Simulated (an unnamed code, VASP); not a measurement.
TaSi4W: VASP beside the unnamed code

```
Ta Si W
1.0
     0.00000    3.44501    3.44501
     3.44501    0.00000    3.44501
     3.44501    3.44501    0.00000
Ta Si W
1 4 1
Direct
  0.25000 0.25000 0.25000
  0.37557 0.87481 0.87481
  0.87481 0.87481 0.37557
  0.87481 0.87481 0.87481
  0.87481 0.37557 0.87481
  0.50000 0.50000 0.50000
```

Change from the starting cell: species swapped into the EuInPt4 type (F-43m, No. 216).

Alike in both runs: functional PBE; k mesh 4 × 4 × 4; occupations gaussian, width 0.2 eV; no spin polarisation.

The unnamed code relaxed the structure, and its values are those at the end. VASP's run is a single point on that final structure, the one shown.

```csv
,VASP,unnamed code
version,VASP 6.6.1,unnamed code
potentials or method,"VASP PAW PBE potentials, release 64 (Ta_pv, Si, W_sv)","scalar-relativistic, plane waves, PAW"
plane-wave cutoff (eV),500,420
valence electrons in the cell,41,43
```

|  | VASP | unnamed code | unnamed code less VASP |
| --- | --- | --- | --- |
| gap on the k mesh at the Fermi level (eV) | none | none | - |
| pressure (GPa) | -0.4 | -0.4 | +0.02 |
| rms of the force components (eV/Å) | 0.022 | 0.022 | -0.0001 |

A gap of «none» marks a metal or a gap that the smearing closes. The functional is the same, so the differences come from potentials, cutoffs and numerics. VASP's potentials hold 41 valence electrons a cell and the unnamed code's 43, so a difference there can come from the potentials and not from the codes.

The k mesh is coarse, so the values compare programs but aren't converged. Neither program's run includes spin-orbit coupling.

How long it took:

- unnamed code: 12 s of wall time on 1 thread of an Intel Xeon at 2.7 GHz, started by `dft run input.yaml --threads 1 --pin off --max-ram 2560MiB --backend cpu --events-out ev --progress --plain --runs-dir out`.

Each run was timed once on a host shared with other jobs, which can slow it. The unnamed code's time covers its whole relaxation, of 4 steps. The unnamed code was a development build. These times show the scale of the cost.
